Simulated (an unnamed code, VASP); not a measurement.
Zr4ScO: VASP beside the unnamed code

```
Zr Sc O
1.0
     0.00000    4.49279    4.49279
     4.49279    0.00000    4.49279
     4.49279    4.49279    0.00000
Zr Sc O
4 1 1
Direct
  0.61610 0.61610 0.61610
  0.61610 0.61610 0.15169
  0.61610 0.15169 0.61610
  0.15169 0.61610 0.61610
  0.25000 0.25000 0.25000
  0.75000 0.75000 0.75000
```

Alike in both runs: functional PBE; k mesh 4 × 4 × 4; occupations gaussian, width 0.1 eV; no spin polarisation.

The unnamed code relaxed the structure, and its values are those at the end. VASP's run is a single point on that final structure, the one shown.

|  | VASP | unnamed code |
| --- | --- | --- |
| version | VASP 6.6.1 | unnamed code |
| potentials or method | VASP PAW PBE potentials, release 64 (Zr_sv, Sc_sv, O) | scalar-relativistic, plane waves, PAW |
| plane-wave cutoff (eV) | 600 | 420 |
| valence electrons in the cell | 65 | 65 |

|  | VASP | unnamed code | unnamed code less VASP |
| --- | --- | --- | --- |
| gap on the k mesh at the Fermi level (eV) | none | none | - |
| pressure (GPa) | 0.0 | 0.0 | -0.04 |
| rms of the force components (eV/Å) | 0.010 | 0.002 | -0.0076 |

A gap of «none» marks a metal or a gap that the smearing closes.

Run times:

|  | VASP | unnamed code |
| --- | --- | --- |
| wall time | not given | 35 s |
| run on | 1 core | 1 thread |
| processor | Intel Xeon Platinum 8259CL (Skylake/Cascade Lake) | Intel Xeon 6975P-C (Granite Rapids) |
| launch command | `mpirun -np 1 vasp_std > vasp.out` | `dft run input.yaml --threads 1 --pin off --max-ram 2560MiB --backend cpu --events-out ev --progress --plain --runs-dir out` |

Each run was timed once on a host shared with other jobs, which can slow it. The unnamed code's time covers its whole relaxation, of 13 steps. The unnamed code was a development build. These times show the scale of the cost.
